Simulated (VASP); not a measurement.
Input of a VASP 6.6.1 run:

INCAR

```
SYSTEM = KCl
ALGO = Normal
EDIFF = 1E-6
ENCUT = 500
GGA = PE
GGA_COMPAT = .FALSE.
ISIF = 2
ISMEAR = 0
LASPH = .TRUE.
LCHARG = .FALSE.
LREAL = .FALSE.
LWAVE = .FALSE.
NBANDS = 24
NELM = 120
PREC = Accurate
SIGMA = 0.01
```

The input KPOINTS:

```
k-points
0
G
  3 3 2
  0 0 0
```

Contents of POSCAR:

```
KCl
1.0
    4.3400788661      0.0000000000      0.0000000000
   -2.1700394331      3.7586185525      0.0000000000
    0.0000000000      0.0000000000      7.6359739997
K Cl
2 2
Direct
    0.0000000000      0.0000000000      0.0000000000
    0.0000000000      0.0000000000      0.5000000000
    0.3333333333      0.6666666667      0.2500000000
    0.6666666667      0.3333333333      0.7500000000
```

Potentials or basis: VASP PAW PBE potentials, release 64 (K_sv, Cl).

Launch:

```bash
$ cat potpaw_PBE.64/K_sv/POTCAR potpaw_PBE.64/Cl/POTCAR > POTCAR
$ mpirun -np 1 vasp_std > vasp.out
```

(1) What does it give for the pressure?

(2) What does it give for the band gap on the k mesh?

## Answers

(1) 0.8 GPa.

(2) 5.12 eV.

Caveat: the k points lie up to 0.56 Å⁻¹ apart.

Timing: the PBE single point behind this (4 atoms in its input) took 28 s of wall time on one MPI rank of AMD EPYC 7R43 (Zen 3). The host was shared with other jobs, which can slow a run.
